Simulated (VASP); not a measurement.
# TiSi18N24 (a cell with a defect) in VASP: further runs, part 2 of 3

VASP 6.6.1.

## 3. Relaxation of the atoms, PBE

Contents of INCAR:

```
PREC = Accurate
ENCUT = 520
EDIFF = 1E-6
ISMEAR = -1
SIGMA = 0.01
LREAL = Auto
LASPH = True
NELM = 80
ALGO = Normal
ISIF = 2
LWAVE = False
LCHARG = False
GGA = PE
IBRION = 2
NSW = 90
EDIFFG = -0.02
LUSENCCL = False
```

Contents of KPOINTS:

```
Automatic mesh
0
Gamma
  1 1 1
  0.25 0.25 0.25
```

Contents of POSCAR:

```
TiSi18N24
1.0
    7.6633883300      0.0000000000      0.0000000000
   -3.8316941700      6.6366889800      0.0000000000
    0.0000000000      0.0000000000      8.7784169900
Si N Ti
18 24 1
Direct
    0.2326048700      0.8249078600      0.2486315200
    0.4066885600      0.2319612600      0.0846840700
    0.8246554900      0.5923117200      0.0842046300
    0.1753304900      0.4075841500      0.2482978800
    0.5932917400      0.7679164000      0.2478294100
    0.7673541000      0.1749771000      0.0838937300
    0.2310993400      0.8249884700      0.5833333300
    0.4061108600      0.2310993400      0.4166666700
    0.8249884700      0.5938891400      0.4166666700
    0.1750115300      0.4061108600      0.5833333300
    0.5938891400      0.7689006600      0.5833333300
    0.7689006600      0.1750115300      0.4166666700
    0.2310146300      0.8239401000      0.9192454600
    0.4061108600      0.2310993400      0.7500000000
    0.8249884700      0.5938891400      0.7500000000
    0.1769313300      0.4079365700      0.9194029900
    0.5929987100      0.7697805100      0.9184623000
    0.7689006600      0.1750115300      0.7500000000
    0.3339538400      0.6669425700      0.2467564700
    0.6660276600      0.3329627900      0.0858440700
    0.9697952700      0.6710202800      0.2495120200
    0.2974019500      0.9704795000      0.0834757000
    0.6721432300      0.7017048600      0.0822056800
    0.3278177800      0.2981560800      0.2503436500
    0.0301021800      0.3289215500      0.0830538000
    0.7023183900      0.0293304100      0.2490309300
    0.3338588500      0.6669014700      0.5829064900
    0.6660672000      0.3325102600      0.4151772000
    0.9691753800      0.6699950300      0.5833333300
    0.2991803500      0.9691753800      0.4166666700
    0.6699950300      0.7008196500      0.4166666700
    0.3300049700      0.2991803500      0.5833333300
    0.0308246200      0.3300049700      0.4166666700
    0.7008196500      0.0308246200      0.5833333300
    0.3338961300      0.6673736500      0.9174036200
    0.6657476100      0.3323809300      0.7496383600
    0.9697144300      0.6623458900      0.9196494800
    0.2991803500      0.9691753800      0.7500000000
    0.6699950300      0.7008196500      0.7500000000
    0.3360142700      0.3066551300      0.9204923200
    0.0308246200      0.3300049700      0.7500000000
    0.6927400900      0.0296202200      0.9194695800
    0.0000000000      0.0000000000      0.5000000000
```

Potentials or basis: VASP PAW PBE potentials, release 64 (Si, N, Ti_sv).

On the command line:

```sh
$ cat potpaw_PBE.64/Si/POTCAR potpaw_PBE.64/N/POTCAR potpaw_PBE.64/Ti_sv/POTCAR > POTCAR
$ mpirun -np 1 vasp_std > vasp.out
```

Wall time 20 min (1 × NVIDIA H100 80GB with 1 thread of AMD EPYC 7R13 (Zen 3), shared host); peak memory 1.6 GiB.

Results (log left out):

| Property | Result |
| --- | --- |
| Free energy | -346.7448 eV |
| Energy gained by relaxing | 8.1 meV/atom |
| Ionic steps | 19 |
| Pressure after relaxing | 2.0 GPa |
| Largest force after relaxing | 0.012 eV/Å |
| Band gap on the k mesh | 0.52 eV |

Forces on the atoms (eV/Å):
```
Si   0.001  0.000  0.002
Si   0.004 -0.005 -0.004
Si  -0.010  0.000 -0.003
Si   0.000  0.001  0.002
Si   0.000 -0.002  0.002
Si   0.005  0.007 -0.001
Si   0.002  0.001  0.000
Si  -0.003  0.004 -0.004
Si   0.000  0.003 -0.003
Si  -0.001  0.001  0.000
Si   0.000 -0.004 -0.001
Si  -0.001 -0.004 -0.004
Si  -0.005 -0.006  0.001
Si  -0.001 -0.002 -0.001
Si  -0.003  0.002 -0.001
Si   0.010 -0.003  0.001
Si  -0.001  0.004  0.002
Si   0.002  0.002 -0.001
N   -0.003 -0.002 -0.006
N    0.003  0.001 -0.002
N    0.000  0.012  0.001
N   -0.001 -0.006  0.003
N    0.000  0.003  0.007
N   -0.007 -0.004  0.000
N    0.002 -0.004  0.003
N    0.007 -0.002  0.001
N   -0.002 -0.002  0.004
N    0.003  0.001 -0.005
N    0.002  0.002  0.002
N    0.003 -0.001  0.001
N    0.000 -0.002  0.002
N   -0.002  0.001  0.002
N   -0.002  0.001  0.001
N    0.000 -0.001  0.001
N   -0.004 -0.002  0.002
N    0.003  0.002  0.002
N   -0.003  0.006 -0.003
N    0.006 -0.001  0.001
N   -0.004 -0.005  0.000
N    0.000 -0.006 -0.004
N   -0.002  0.002  0.000
N    0.004  0.007 -0.003
Ti   0.000 -0.001  0.002
```

Stress tensor (GPa, compression positive):
```
-0.05  0.00  0.00
 0.00 -0.03  0.00
 0.00  0.00  5.93
```

The path:
| step | energy change (eV) | largest force (eV/Å) | pressure (GPa) |
| --- | --- | --- | --- |
| 1 | 0.0000 | 0.9981 | 1.92 |
| 2 | -0.1211 | 1.0949 | 2.08 |
| 3 | -0.1924 | 0.4853 | 1.93 |
| 4 | -0.2806 | 0.3106 | 1.97 |
| 5 | -0.2818 | 0.3789 | 1.97 |
| 6 | -0.3120 | 0.3621 | 2.02 |
| 7 | -0.3137 | 0.2461 | 2.00 |
| 8 | -0.3380 | 0.1870 | 1.99 |
| 9 | -0.3380 | 0.1958 | 1.99 |
| 10 | -0.3446 | 0.1345 | 1.97 |
| 11 | -0.3452 | 0.0969 | 1.98 |
| 12 | -0.3484 | 0.0584 | 1.97 |
| 13 | -0.3484 | 0.0661 | 1.97 |
| 14 | -0.3496 | 0.0363 | 1.95 |
| 15 | -0.3496 | 0.0301 | 1.95 |
| 16 | -0.3500 | 0.0260 | 1.95 |
| 17 | -0.3500 | 0.0239 | 1.95 |
| 18 | -0.3501 | 0.0253 | 1.95 |
| 19 | -0.3501 | 0.0124 | 1.95 |

Final structure:
```cif
data_structure
_symmetry_space_group_name_H-M 'P 1'
_symmetry_Int_Tables_number 1
_cell_length_a 7.6634
_cell_length_b 7.6634
_cell_length_c 8.7784
_cell_angle_alpha 90.000
_cell_angle_beta 90.000
_cell_angle_gamma 120.000
_cell_volume 446.47
loop_
_atom_site_label
_atom_site_type_symbol
_atom_site_fract_x
_atom_site_fract_y
_atom_site_fract_z
_atom_site_occupancy
Si1 Si 0.23070 0.82335 0.24745 1
Si2 Si 0.40724 0.23240 0.08229 1
Si3 Si 0.82506 0.59256 0.08228 1
Si4 Si 0.17657 0.40737 0.24745 1
Si5 Si 0.59267 0.76922 0.24743 1
Si6 Si 0.76752 0.17487 0.08227 1
Si7 Si 0.23111 0.82797 0.58595 1
Si8 Si 0.40311 0.23112 0.41451 1
Si9 Si 0.82795 0.59670 0.41449 1
Si10 Si 0.17197 0.40318 0.58595 1
Si11 Si 0.59689 0.76884 0.58594 1
Si12 Si 0.76881 0.17196 0.41450 1
Si13 Si 0.23237 0.82508 0.91817 1
Si14 Si 0.40729 0.23081 0.75301 1
Si15 Si 0.82342 0.59252 0.75299 1
Si16 Si 0.17486 0.40737 0.91816 1
Si17 Si 0.59271 0.76757 0.91814 1
Si18 Si 0.76913 0.17652 0.75299 1
N1 N 0.33337 0.66668 0.24925 1
N2 N 0.66655 0.33324 0.08083 1
N3 N 0.97025 0.66301 0.24662 1
N4 N 0.29805 0.97030 0.08353 1
N5 N 0.67218 0.70181 0.08349 1
N6 N 0.33675 0.30708 0.24664 1
N7 N 0.02964 0.32790 0.08352 1
N8 N 0.69289 0.02967 0.24660 1
N9 N 0.33337 0.66670 0.58362 1
N10 N 0.66658 0.33323 0.41687 1
N11 N 0.96657 0.67655 0.58576 1
N12 N 0.28971 0.96656 0.41465 1
N13 N 0.67679 0.71014 0.41464 1
N14 N 0.32329 0.28994 0.58578 1
N15 N 0.03338 0.32323 0.41466 1
N16 N 0.71004 0.03337 0.58578 1
N17 N 0.33338 0.66671 0.91957 1
N18 N 0.66656 0.33325 0.75121 1
N19 N 0.97030 0.67185 0.91694 1
N20 N 0.30672 0.97031 0.75382 1
N21 N 0.66353 0.69315 0.75382 1
N22 N 0.32793 0.29834 0.91695 1
N23 N 0.02963 0.33659 0.75382 1
N24 N 0.70167 0.02963 0.91693 1
Ti1 Ti 0.99998 0.99999 0.50035 1
```

Levels at points of the mesh, in eV from the valence-band top:
| k point | band 100 | band 101 | band 102 | band 103 | band 104 | band 105 |
| --- | --- | --- | --- | --- | --- | --- |
| (0.25, 0.25, 0.25) | -3.77 | -0.08 | 0.00 | 0.52 | 1.34 | 1.44 |

## 4. Relaxation of the atoms, PBE

Contents of INCAR:

```
SYSTEM = TiSi18N24
  PREC = Accurate
  ENCUT = 520
  EDIFF = 1E-6
  ISMEAR = -1
  SIGMA = 0.01
  LREAL = Auto
  LASPH = .True.
  NELM = 100
  ALGO = Normal
  ISIF = 2
  LWAVE = .False.
  LCHARG = .False.
  GGA = PE
  IBRION = 2
  NSW = 90
  EDIFFG = -0.02
  NELECT = 202.0
  LUSENCCL = .False.
```

KPOINTS is that of step 3.

Contents of POSCAR:

```
TiSi18N24
1.0
    7.6633883300      0.0000000000      0.0000000000
   -3.8316941700      6.6366889800      0.0000000000
    0.0000000000      0.0000000000      8.7784169900
Si N Ti
18 24 1
Direct
    0.2310993400      0.8249884700      0.2500000000
    0.4061108600      0.2310993400      0.0833333300
    0.8249884700      0.5938891400      0.0833333300
    0.1750115300      0.4061108600      0.2500000000
    0.5938891400      0.7689006600      0.2500000000
    0.7689006600      0.1750115300      0.0833333300
    0.2310993400      0.8249884700      0.5833333300
    0.4061108600      0.2310993400      0.4166666700
    0.8249884700      0.5938891400      0.4166666700
    0.1750115300      0.4061108600      0.5833333300
    0.5938891400      0.7689006600      0.5833333300
    0.7689006600      0.1750115300      0.4166666700
    0.2310993400      0.8249884700      0.9166666700
    0.4061108600      0.2310993400      0.7500000000
    0.8249884700      0.5938891400      0.7500000000
    0.1750115300      0.4061108600      0.9166666700
    0.5938891400      0.7689006600      0.9166666700
    0.7689006600      0.1750115300      0.7500000000
    0.3333333300      0.6666666700      0.2500000000
    0.6666666700      0.3333333300      0.0833333300
    0.9691753800      0.6699950300      0.2500000000
    0.2991803500      0.9691753800      0.0833333300
    0.6699950300      0.7008196500      0.0833333300
    0.3300049700      0.2991803500      0.2500000000
    0.0308246200      0.3300049700      0.0833333300
    0.7008196500      0.0308246200      0.2500000000
    0.3333333300      0.6666666700      0.5833333300
    0.6666666700      0.3333333300      0.4166666700
    0.9691753800      0.6699950300      0.5833333300
    0.2991803500      0.9691753800      0.4166666700
    0.6699950300      0.7008196500      0.4166666700
    0.3300049700      0.2991803500      0.5833333300
    0.0308246200      0.3300049700      0.4166666700
    0.7008196500      0.0308246200      0.5833333300
    0.3333333300      0.6666666700      0.9166666700
    0.6666666700      0.3333333300      0.7500000000
    0.9691753800      0.6699950300      0.9166666700
    0.2991803500      0.9691753800      0.7500000000
    0.6699950300      0.7008196500      0.7500000000
    0.3300049700      0.2991803500      0.9166666700
    0.0308246200      0.3300049700      0.7500000000
    0.7008196500      0.0308246200      0.9166666700
    0.0000000000      0.0000000000      0.6666670000
```

Potentials or basis: VASP PAW PBE potentials, release 64 (Si, N, Ti_sv).

On the command line:

```sh
$ cat potpaw_PBE.64/Si/POTCAR potpaw_PBE.64/N/POTCAR potpaw_PBE.64/Ti_sv/POTCAR > POTCAR
$ mpirun -np 1 vasp_std > vasp.out
```

OUTCAR:

```text
SYSTEM = TiSi18N24
   PREC = Accurate
   ENCUT = 520
   EDIFF = 1E-6
   ISMEAR = -1
   LREAL = Auto
   LASPH = .True.
   NELM = 100
   ISIF = 2
   GGA = PE
   IBRION = 2
   NSW = 90
   EDIFFG = -0.02
   NELECT = 202.0

 ion  position               nearest neighbor table
   1  0.231  0.825  0.250-  19 1.74  21 1.75  22 1.75  30 1.75   7 2.93  13 2.93   5 3.02   4 3.02
                             9 3.07   3 3.07   2 3.07   8 3.07
   2  0.406  0.231  0.083-  20 1.74  22 1.75  40 1.75  24 1.75  14 2.93   8 2.93   6 3.02   3 3.02
                            16 3.07   4 3.07  13 3.07   1 3.07
   3  0.825  0.594  0.083-  20 1.74  23 1.75  37 1.75  21 1.75  15 2.93   9 2.93   2 3.02   6 3.02
                            17 3.07   5 3.07  13 3.07   1 3.07
   4  0.175  0.406  0.250-  19 1.74  24 1.75  25 1.75  33 1.75  10 2.93  16 2.93   5 3.02   1 3.02
                             2 3.07   8 3.07  12 3.07   6 3.07
   5  0.594  0.769  0.250-  19 1.74  26 1.75  23 1.75  31 1.75  11 2.93  17 2.93   1 3.02   4 3.02
                             3 3.07   9 3.07  12 3.07   6 3.07
   6  0.769  0.175  0.083-  20 1.74  25 1.75  42 1.75  26 1.75  18 2.93  12 2.93   2 3.02   3 3.02
                            16 3.07  17 3.07   4 3.07   5 3.07
   7  0.231  0.825  0.583-  27 1.74  29 1.75  30 1.75  38 1.75  43 2.80   1 2.93  13 2.93  11 3.02
                            10 3.02   9 3.07   8 3.07  15 3.07  14 3.07
   8  0.406  0.231  0.417-  28 1.74  30 1.75  32 1.75  24 1.75  14 2.93   2 2.93  12 3.02   9 3.02
                            10 3.07   4 3.07   7 3.07   1 3.07
   9  0.825  0.594  0.417-  28 1.74  31 1.75  29 1.75  21 1.75  15 2.93   3 2.93   8 3.02  12 3.02
[... 41 lines left out ...]
  41  0.031  0.330  0.750-  18 1.75  16 1.75  10 1.75
  42  0.701  0.031  0.917-  17 1.75   6 1.75  18 1.75
[... 636 lines left out ...]

 Free energy of the ion-electron system (eV)
  ---------------------------------------------------
  ext. energy  EPLUGINS =         0.00000000
  ---------------------------------------------------
  free energy    TOTEN  =      -366.38912042 eV

  energy without entropy =     -366.37555964  energy(sigma->0) =     -366.38234003

 E-fermi :   8.9252     XC(G=0): -10.9125

 val. band max:        8.9066896619   @ k =   0.2500   0.2500   0.2500
 cond. band min:       8.9435601228   @ k =   0.2500   0.2500   0.2500
 fundamental gap:      0.0368704609
 Fermi energy:         8.9251828252

 k-point     1 :       0.2500    0.2500    0.2500
  band No.  band energies     occupation
      1     -48.7903      2.00000
      2     -25.2117      2.00000
      3     -25.0667      2.00000
      4     -25.0667      2.00000
      5     -10.6666      2.00000
      6     -10.2012      2.00000
[... 105 lines left out ...]
    112      12.3741      0.00000
    113      12.5287      0.00000

 k-point     2 :      -0.2500    0.5000    0.2500
  band No.  band energies     occupation
      1     -48.7903      2.00000
      2     -25.2117      2.00000
      3     -25.0667      2.00000
      4     -25.0667      2.00000
      5     -10.6668      2.00000
      6     -10.2012      2.00000
[... 105 lines left out ...]
    112      12.4748      0.00000
    113      12.5343      0.00000
 [bands above 113 left out]

------------------------ aborting loop because EDIFF is reached ----------------------------------------

  FORCE on cell =-STRESS in cart. coord.  units (eV):
  Direction    XX          YY          ZZ          XY          YZ          ZX
  --------------------------------------------------------------------------------------
  -------------------------------------------------------------------------------------
  Total      -18.4865381    -18.4865381    -18.4806668     -0.0000006      0.0000000      0.0000000
  in kB      -66.3403361    -66.3403362    -66.3192666     -0.0000022      0.0000000      0.0000000
  external PRESSURE =     -66.3333130 kB  Pullay stress =       0.0000000 kB
[... 58 lines left out ...]
  FREE ENERGIE OF THE ION-ELECTRON SYSTEM (eV)
  ---------------------------------------------------
  free  energy   TOTEN  =      -366.3891204227 eV

  energy  without entropy=     -366.3755596435  energy(sigma->0) =     -366.38234003

 reached required accuracy - stopping structural energy minimisation
```

OSZICAR:

```text
N       E                     dE             d eps       ncg     rms          rms(c)
DAV:   1     0.122922959797E+04    0.12292E+04   -0.10020E+05   508   0.156E+03
DAV:   2    -0.284665084258E+03   -0.15139E+04   -0.14599E+04   620   0.347E+02
DAV:   3    -0.409768924383E+03   -0.12510E+03   -0.12408E+03   600   0.109E+02
[... 171 lines left out ...]
DAV:   2    -0.366389141767E+03   -0.82285E-04   -0.10991E-03   568   0.905E-02    0.288E-02
DAV:   3    -0.366389126991E+03    0.14776E-04   -0.42214E-05   600   0.224E-02    0.170E-02
DAV:   4    -0.366389119744E+03    0.72473E-05   -0.39733E-05   568   0.221E-02    0.530E-03
DAV:   5    -0.366389120451E+03   -0.70717E-06   -0.11918E-05   560   0.110E-02    0.652E-03
DAV:   6    -0.366389120423E+03    0.28105E-07   -0.78809E-07   312   0.281E-03
  18 F= -.36638912E+03 E0= -.36638234E+03  d E =-.272297E-03
```

CONTCAR:

```text
TiSi18N24
    1.000000000000000
     7.6633883300000001    0.0000000000000000    0.0000000000000000
    -3.8316941700000000    6.6366889799999997    0.0000000000000000
     0.0000000000000000    0.0000000000000000    8.7784169900000002
  Si              N               Ti
    18    24     1
Direct
     0.2316058251453591    0.8244668498267718    0.2483382682876994
     0.4071389653185863    0.2316058251453591    0.0849950617123026
     0.8244668498267718    0.5928610346814137    0.0849950617123026
     0.1755331501732282    0.4071389653185863    0.2483382682876994
     0.5928610346814137    0.7683941748546408    0.2483382682876994
     0.7683941748546408    0.1755331501732282    0.0849950617123026
[... 35 lines left out ...]
     0.6967721099002794    0.0303397373255756    0.9175041839663358
     0.0000000000000000    0.0000000000000000    0.6666669999999968

  0.00000000E+00  0.00000000E+00  0.00000000E+00
  0.00000000E+00  0.00000000E+00  0.00000000E+00
  0.00000000E+00  0.00000000E+00  0.00000000E+00
  0.00000000E+00  0.00000000E+00  0.00000000E+00
  0.00000000E+00  0.00000000E+00  0.00000000E+00
  0.00000000E+00  0.00000000E+00  0.00000000E+00
[... 35 lines left out ...]
  0.00000000E+00  0.00000000E+00  0.00000000E+00
  0.00000000E+00  0.00000000E+00  0.00000000E+00
```

Run time: 9.2 min. Hardware: 1 × NVIDIA H100 80GB with 1 thread of AMD EPYC 7R13 (Zen 3), shared host; peak memory 1.5 GiB.

What came out:

* Free energy: -366.3891 eV
* Energy gained by relaxing: 20.2 meV/atom
* Ionic steps: 18
* Largest force after relaxing: 0.018 eV/Å

Forces in eV/Å, atoms in the order of the input:
```
Si  -0.004  0.004  0.002
Si  -0.005 -0.001 -0.002
Si   0.002  0.005 -0.002
Si  -0.002 -0.005  0.002
Si   0.005  0.001  0.002
Si   0.004 -0.004 -0.002
Si  -0.005  0.009 -0.004
Si   0.014 -0.001 -0.001
Si  -0.008 -0.012 -0.001
Si  -0.005 -0.009 -0.004
Si   0.010  0.000 -0.004
Si  -0.006  0.013 -0.001
Si   0.006 -0.013  0.001
Si  -0.010  0.000  0.004
Si   0.005  0.009  0.004
Si   0.008  0.012  0.001
Si  -0.014  0.001  0.001
Si   0.005 -0.009  0.004
N    0.000  0.000 -0.008
N    0.000  0.000  0.008
N   -0.005  0.015  0.007
N   -0.016  0.003 -0.007
N    0.011  0.012 -0.007
N   -0.011 -0.012  0.007
N    0.005 -0.015 -0.007
N    0.016 -0.003  0.007
N    0.000  0.000 -0.002
N    0.000  0.000 -0.010
N    0.002  0.000 -0.005
N   -0.001  0.001 -0.001
N    0.002  0.000 -0.001
N   -0.001  0.002 -0.005
N   -0.001 -0.002 -0.001
N   -0.001 -0.002 -0.005
N    0.000  0.000  0.010
N    0.000  0.000  0.002
N    0.001  0.002  0.001
N    0.001  0.002  0.005
N    0.001 -0.002  0.005
N   -0.002  0.000  0.001
N   -0.002  0.000  0.005
N    0.001 -0.001  0.001
Ti   0.000  0.000  0.000
```

Step by step:
```csv
step,energy change (eV),largest force (eV/Å),pressure (GPa)
1,0.0000,1.9800,-6.69
2,0.6681,2.9603,-5.56
3,-0.5792,0.8052,-6.62
4,-0.7232,0.7242,-6.63
5,-0.7234,0.7023,-6.63
6,-0.8298,0.2393,-6.60
7,-0.8353,0.2402,-6.57
8,-0.8515,0.1863,-6.59
9,-0.8524,0.1518,-6.59
10,-0.8587,0.1090,-6.61
11,-0.8606,0.1051,-6.63
12,-0.8648,0.0611,-6.62
13,-0.8655,0.0688,-6.63
14,-0.8669,0.0406,-6.63
15,-0.8669,0.0392,-6.63
16,-0.8675,0.0259,-6.63
17,-0.8676,0.0245,-6.63
18,-0.8678,0.0176,-6.63
```

Final structure:
```yaml
crystal:
  lattice:
    - [7.66339, 0.00000, 0.00000]
    - [-3.83169, 6.63669, 0.00000]
    - [0.00000, 0.00000, 8.77842]
  atoms:
    - { symbol: Si, position: [0.23161, 0.82447, 0.24834] }
    - { symbol: Si, position: [0.40714, 0.23161, 0.08500] }
    - { symbol: Si, position: [0.82447, 0.59286, 0.08500] }
    - { symbol: Si, position: [0.17553, 0.40714, 0.24834] }
    - { symbol: Si, position: [0.59286, 0.76839, 0.24834] }
    - { symbol: Si, position: [0.76839, 0.17553, 0.08500] }
    - { symbol: Si, position: [0.23578, 0.82624, 0.58018] }
    - { symbol: Si, position: [0.40686, 0.23065, 0.41431] }
    - { symbol: Si, position: [0.82379, 0.59314, 0.41431] }
    - { symbol: Si, position: [0.17376, 0.40954, 0.58018] }
    - { symbol: Si, position: [0.59046, 0.76422, 0.58018] }
    - { symbol: Si, position: [0.76935, 0.17621, 0.41431] }
    - { symbol: Si, position: [0.23065, 0.82379, 0.91902] }
    - { symbol: Si, position: [0.40954, 0.23578, 0.75316] }
    - { symbol: Si, position: [0.82624, 0.59046, 0.75316] }
    - { symbol: Si, position: [0.17621, 0.40686, 0.91902] }
    - { symbol: Si, position: [0.59314, 0.76935, 0.91902] }
    - { symbol: Si, position: [0.76422, 0.17376, 0.75316] }
    - { symbol: N, position: [0.33333, 0.66667, 0.24934] }
    - { symbol: N, position: [0.66667, 0.33333, 0.08399] }
    - { symbol: N, position: [0.96974, 0.67033, 0.25074] }
    - { symbol: N, position: [0.29942, 0.96974, 0.08259] }
    - { symbol: N, position: [0.67033, 0.70058, 0.08259] }
    - { symbol: N, position: [0.32967, 0.29942, 0.25074] }
    - { symbol: N, position: [0.03026, 0.32967, 0.08259] }
    - { symbol: N, position: [0.70058, 0.03026, 0.25074] }
    - { symbol: N, position: [0.33333, 0.66667, 0.58575] }
    - { symbol: N, position: [0.66667, 0.33333, 0.42147] }
    - { symbol: N, position: [0.96997, 0.68641, 0.58467] }
    - { symbol: N, position: [0.30323, 0.96966, 0.41583] }
    - { symbol: N, position: [0.66643, 0.69677, 0.41583] }
    - { symbol: N, position: [0.31359, 0.28356, 0.58467] }
    - { symbol: N, position: [0.03034, 0.33357, 0.41583] }
    - { symbol: N, position: [0.71644, 0.03003, 0.58467] }
    - { symbol: N, position: [0.33333, 0.66667, 0.91186] }
    - { symbol: N, position: [0.66667, 0.33333, 0.74758] }
    - { symbol: N, position: [0.96966, 0.66643, 0.91750] }
    - { symbol: N, position: [0.28356, 0.96997, 0.74866] }
    - { symbol: N, position: [0.68641, 0.71644, 0.74866] }
    - { symbol: N, position: [0.33357, 0.30323, 0.91750] }
    - { symbol: N, position: [0.03003, 0.31359, 0.74866] }
    - { symbol: N, position: [0.69677, 0.03034, 0.91750] }
    - { symbol: Ti, position: [0.00000, 0.00000, 0.66667] }
```

Caveat: the cell carries a net charge on a neutralising background, which shifts energy and pressure; the cell is charged against a uniform background, so pressure and absolute levels hang on convention.

(Part 2 of 3 ends here.)
